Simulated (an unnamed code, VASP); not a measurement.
Ir in VASP and in the unnamed code

```xyz
1
Lattice="0.0000 1.9054 1.9054 1.9054 0.0000 1.9054 1.9054 1.9054 0.0000" Properties=species:S:1:pos:R:3 pbc="T T T"
Ir    0.0000    0.0000    0.0000
```

Alike in both runs: functional LDA; k mesh 18 × 18 × 18; occupations gaussian, width 0.1 eV; no spin polarisation.

The unnamed code relaxed the structure, and its values are those at the end. VASP's run is a single point on that final structure, the one shown.

|  | VASP | unnamed code |
| --- | --- | --- |
| version | VASP 6.6.1 | unnamed code |
| potentials or method | VASP PAW LDA potentials, release 64 (Ir), cutoff 500 eV | scalar-relativistic, plane waves, PAW |
| valence electrons in the cell | 9 | 17 |

```csv
,VASP,unnamed code,unnamed code less VASP
gap on the k mesh at the Fermi level (eV),none,none,-
pressure (GPa),2.6,0.0,-2.58
```

LDA's correlation is that of Perdew and Zunger in VASP and of Perdew and Wang (1992) in the unnamed code. A gap of «none» marks a metal or a gap that the smearing closes. VASP's potentials hold 9 valence electrons a cell and the unnamed code's 17, so a difference there can come from the potentials and not from the codes.

Neither program's run includes spin-orbit coupling.

How long it took:

- unnamed code: 8.6 s of wall time on 6 threads of an Intel Xeon at 2.5 GHz (Skylake/Cascade Lake), started by `dft run input.yaml --threads 6 --pin off --max-ram 17408MiB --backend cpu --events-out ev --progress --plain --runs-dir out`.

Each run was timed once on a shared host, so it is rough. The unnamed code's time covers its whole relaxation, of 5 steps. The unnamed code was a development build. These times show the scale of the cost.
